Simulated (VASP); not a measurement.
# Ta2C (P1) in VASP: a series of runs, part 2 of 2

VASP 6.6.1. The steps go on from the part before.

## Step 3: Single point, PBEsol

File INCAR:

```
PREC     = Accurate       # precision mode
ENCUT    = 520            # plane-wave cutoff, eV
EDIFF    = 1E-7           # SCF threshold, eV
ISMEAR   = 0              # smearing method
SIGMA    = 0.1            # smearing width, eV
LREAL    = F              # projectors in reciprocal space
LASPH    = T              # aspherical terms in the spheres
NELM     = 100            # most SCF steps
ALGO     = Normal         # electronic algorithm
ISIF     = 2              # what is computed and relaxed
LWAVE    = F              # write WAVECAR
LCHARG   = T              # write CHGCAR
GGA      = PS             # functional
LELF     = T              # ELF
LVHAR    = T            
NBANDS   = 20             # bands
```

File KPOINTS:

```
Automatic mesh
0
Gamma
  2 2 2
```

File POSCAR:

```
Ta2C
1.0
    3.1269953695      0.0278657459      0.0245225195
   -1.5393652409      2.6471422471     -0.0113915460
    0.0390541105      0.0015993642      4.9840500141
Ta C
2 1
Direct
    0.3181010407      0.6533369423      0.2528364193
    0.6458859567      0.2960974728      0.7394656542
    0.0036776188     -0.0083256325     -0.0027342063
```

Potentials or basis: VASP PAW PBE potentials, release 64 (Ta_pv, C).

Command:

```console
$ cat potpaw_PBE.64/Ta_pv/POTCAR potpaw_PBE.64/C/POTCAR > POTCAR
$ mpirun -np 1 vasp_std > vasp.out
```

OUTCAR:

```text
PREC = Accurate
   ENCUT = 520
   EDIFF = 1E-7
   ISMEAR = 0
   LREAL = F
   LASPH = T
   NELM = 100
   ISIF = 2
   GGA = PS

 ion  position               nearest neighbor table
   1  0.318  0.653  0.253-   3 2.17   3 2.17   3 2.24   2 2.97   2 3.02   2 3.06   2 3.08   2 3.13
                             2 3.16
   2  0.646  0.296  0.739-   3 2.15   3 2.21   3 2.26   1 2.97   1 3.02   1 3.06   1 3.08   1 3.13
                             1 3.16
   3  0.004  0.992  0.997-   2 2.15   1 2.17   1 2.17   2 2.21   1 2.24   2 2.26

  LATTYP: Found a triclinic cell.
 ALAT       =     3.1106927862
 B/A-ratio  =     2.3541019853
 C/A-ratio  =     0.9844145245
 COS(alpha) =     0.0004277760
 COS(beta)  =     0.4867971934
 COS(gamma) =     0.6402341735

  Lattice vectors:

 A1 = (   1.5876301286,   2.6750079930,   0.0131309735)
 A2 = (   4.6755713876,   2.7012743747,  -4.9463965211)
 A3 = (  -1.5393652409,   2.6471422471,  -0.0113915460)

Analysis of symmetry for initial positions (statically):
=====================================================================
 Subroutine PRICEL returns:
 Original cell was already a primitive cell.

 Routine SETGRP: Setting up the symmetry group for a
 triclinic supercell.

 Subroutine GETGRP returns: Found  1 space group operations
 (whereof  1 operations were pure point group operations)
 out of a pool of  2 trial point group operations.

The static configuration has the point symmetry C_1 .

Analysis of symmetry for dynamics (positions and initial velocities):
=====================================================================
 Subroutine PRICEL returns:
 Original cell was already a primitive cell.

 Routine SETGRP: Setting up the symmetry group for a
 triclinic supercell.

 Subroutine GETGRP returns: Found  1 space group operations
 (whereof  1 operations were pure point group operations)
 out of a pool of  2 trial point group operations.

The dynamic configuration has the point symmetry C_1 .

 Subroutine INISYM returns: Found  1 space group operations
 (whereof  1 operations are pure point group operations),
 and found     1 'primitive' translations

----------------------------------------------------------------------------------------

                                     Primitive cell

  volume of cell :      41.4672

  direct lattice vectors                    reciprocal lattice vectors
     3.126995369  0.027865746  0.024522519     0.318167138  0.185009459 -0.002552469
    -1.539365241  2.647142247 -0.011391546    -0.003348308  0.375818359 -0.000094362
     0.039054111  0.001599364  4.984050014    -0.001573099 -0.000051313  0.200652384

  length of vectors
     3.127215678  3.062211160  4.984203279     0.368056168  0.375833286  0.200658557

  position of ions in fractional coordinates (direct lattice)
     0.318101041  0.653336942  0.252836419
     0.645885957  0.296097473  0.739465654
     0.003677619  0.991674368  0.997265794

  ion indices of the primitive-cell ions
   primitive index   ion index
                 1           1
                 2           2
                 3           3

----------------------------------------------------------------------------------------

 KPOINTS: Automatic mesh

Automatic generation of k-mesh.
 Grid dimensions read from file:
 generate k-points for:    2    2    2

 Generating k-lattice:

  Cartesian coordinates                     Fractional coordinates (reciprocal lattice)
     0.159083569  0.092504730 -0.001276234     0.500000000 -0.000000000  0.000000000
    -0.001674154  0.187909180 -0.000047181    -0.000000000  0.500000000  0.000000000
    -0.000786549 -0.000025656  0.100326192     0.000000000  0.000000000  0.500000000

  Length of vectors
     0.184028084  0.187916643  0.100329279

  Shift w.r.t. Gamma in fractional coordinates (k-lattice)
     0.000000000  0.000000000  0.000000000

 Subroutine IBZKPT returns following result:
 ===========================================

 Found      8 irreducible k-points:

 Following reciprocal coordinates:
            Coordinates               Weight
  0.000000  0.000000  0.000000      1.000000
  0.500000 -0.000000  0.000000      1.000000
 -0.000000  0.500000 -0.000000      1.000000
  0.500000  0.500000  0.000000      1.000000
  0.000000 -0.000000  0.500000      1.000000
  0.500000 -0.000000  0.500000      1.000000
 -0.000000  0.500000  0.500000      1.000000
  0.500000  0.500000  0.500000      1.000000
   k-points           NKPTS =      8   k-points in BZ     NKDIM =      8   number of bands    NBANDS=     20
   number of dos      NEDOS =    301   number of ions     NIONS =      3
   total plane-waves  NPLWV =  23040
   dimension x,y,z NGX =    24 NGY =   24 NGZ =   40
   dimension x,y,z NGXF=    48 NGYF=   48 NGZF=   80
   ions per type =               2   1
   NGX,Y,Z   is equivalent  to a cutoff of  12.76, 13.03, 13.34 a.u.
   NGXF,Y,Z  is equivalent  to a cutoff of  25.52, 26.06, 26.68 a.u.
 SYSTEM =  unknown system
   PREC   = accura    normal or accurate (medium, high low for compatibility)
   ISTART =      0    job   : 0-new  1-cont  2-samecut
   ICHARG =      2    charge: 1-file 2-atom 10-const
   ISPIN  =      1    spin polarized calculation?
   LNONCOLLINEAR =      F non collinear calculations
   LSORBIT =      F    spin-orbit coupling
   LASPH  =      T    aspherical Exc in radial PAW
   ENCUT  =  520.0 eV  38.22 Ry    6.18 a.u.   5.81  5.69  9.27*2*pi/ulx,y,z
   NELM   =    100;   NELMIN=  2; NELMDL= -5     # of ELM steps
   EDIFF  = 0.1E-06   stopping-criterion for ELM
   LREAL  =      F    real-space projection
   EDIFFG = 0.1E-05   stopping-criterion for IOM
   NSW    =      0    number of steps for IOM
   IBRION =     -1    ionic relax: 0-MD 1-quasi-New 2-CG
   NFREE  =      0    steps in history (QN), initial steepest desc. (CG)
   ISIF   =      2    stress and relaxation
   ISYM   =      2    0-nonsym 1-usesym 2-fastsym
   POTIM  = 0.5000    time-step for ionic-motion
   TEBEG  =    0.0;   TEEND  =   0.0 temperature during run
   PSTRESS=    0.0 pullay stress
   NELECT =      26.0000    total number of electrons
   NUPDOWN=      -1.0000    fix difference up-down
   EMIN   =  10.00;   EMAX   =-10.00  energy-range for DOS
   EFERMI =   0.00;   METHOD = LEGACY
   ISMEAR =     0;   SIGMA  =   0.10  broadening in eV -4-tet -1-fermi 0-gaus
   EFERMI_NEDOS =   21; number of points for ismear=-14 and -15
   IALGO  =     38    algorithm
   IMIX   =      4    mixing-type and parameters
     AMIX     =   0.40;   BMIX     =  1.00
     AMIX_MAG =   1.60;   BMIX_MAG =  1.00
  volume/ion in A,a.u.               =      13.82        93.28
  Fermi-wavevector in a.u.,A,eV,Ry     =   1.401192  2.647869 26.712847  1.963339
  Thomas-Fermi vector in A             =   2.524078
   LORBIT       =      0    0 simple, 1 ext, 2 COOP (PROOUT), +10 PAW based schemes
   GGA     = PS    functional components
   LHFCALC =     F    Hartree Fock is set to
   AEXX    =    0.0000 exact exchange contribution
   IVDW    =     0    specifies the selected vdW correction
   LEPSILON=     F    determine dielectric tensor
   LRPA    =     F    only Hartree local field effects (RPA)
 non-spin polarized calculation
 Gauss-broadening in eV      SIGMA  =   0.10
  energy-cutoff  :      520.00
  volume of cell :       41.47
 maximum number of plane-waves:      1124
 NGX is ok and might be reduce to    24
   NGX = 11   NGY = 11   NGZ = 19

 number of electron      26.0000000 magnetization

 Free energy of the ion-electron system (eV)
  ---------------------------------------------------
  ext. energy  EPLUGINS =         0.00000000
  ---------------------------------------------------
  free energy    TOTEN  =       -36.04321823 eV

  energy without entropy =      -36.03064485  energy(sigma->0) =      -36.03693154

 E-fermi :   6.4894     XC(G=0): -12.8742

 val. band max:        6.4500974842   @ k =   0.5000   0.5000   0.0000
 cond. band min:       6.5270884401   @ k =   0.0000   0.0000   0.0000
 fundamental gap:      0.0769909559
 Fermi energy:         6.4894237517

 k-point     1 :       0.0000    0.0000    0.0000
  band No.  band energies     occupation
      1     -28.3640      2.00000
      2     -27.8538      2.00000
      3     -27.8072      2.00000
      4     -27.7470      2.00000
      5     -27.7014      2.00000
      6     -27.5143      2.00000
[... 173 lines left out ...]
     19      11.5635      0.00000
     20      14.0612      0.00000

------------------------ aborting loop because EDIFF is reached ----------------------------------------

  FORCE on cell =-STRESS in cart. coord.  units (eV):
  Direction    XX          YY          ZZ          XY          YZ          ZX
  --------------------------------------------------------------------------------------
  -------------------------------------------------------------------------------------
  Total       -2.0946961     -0.6392405      1.9996315     -0.2950377     -0.5975836     -0.0289705
  in kB      -80.9331885    -24.6984637     77.2601598    -11.3994312    -23.0889583     -1.1193379
  external PRESSURE =      -9.4571641 kB  Pullay stress =       0.0000000 kB

 VOLUME and BASIS-vectors are now :
 -----------------------------------------------------------------------------
  energy-cutoff  :      520.00
  volume of cell :       41.47
      direct lattice vectors                 reciprocal lattice vectors
     3.126995369  0.027865746  0.024522519     0.318167138  0.185009459 -0.002552469
    -1.539365241  2.647142247 -0.011391546    -0.003348308  0.375818359 -0.000094362
     0.039054111  0.001599364  4.984050014    -0.001573099 -0.000051313  0.200652384

 POSITION                                       TOTAL-FORCE (eV/Angst)
 -----------------------------------------------------------------------------------
     -0.00115      1.73874      1.26051         0.181640      0.430405     -2.879117
      1.59276      0.80299      3.69800         0.601720      0.483964      2.907070
     -1.47610      2.62680      4.95922        -0.783360     -0.914369     -0.027953
 -----------------------------------------------------------------------------------
    total drift:                                0.000109     -0.000172      0.000239

  FREE ENERGIE OF THE ION-ELECTRON SYSTEM (eV)
  ---------------------------------------------------
  free  energy   TOTEN  =       -36.0432182328 eV

  energy  without entropy=      -36.0306448538  energy(sigma->0) =      -36.03693154
```

It took 8.1 s on 1 thread of Intel Xeon 6455B, shared host; peak memory 0.16 GiB.

Results:

```
Free energy            : -36.0432 eV
Pressure               : -0.9 GPa
Largest force          : 3.008 eV/Å
Band gap on the k mesh : zero (band 13 reaches 6.53 eV, above the bottom of band 14 at 6.31 eV)
```

Forces on the atoms (eV/Å):
```
Ta   0.182  0.430 -2.879
Ta   0.602  0.484  2.907
C   -0.783 -0.914 -0.028
```

Caveat: the k points lie up to 1.18 Å⁻¹ apart; the PAW data sets were made with another functional, which shifts forces and pressure a little; spin-orbit coupling is left out, which moves the levels of the heavy elements.
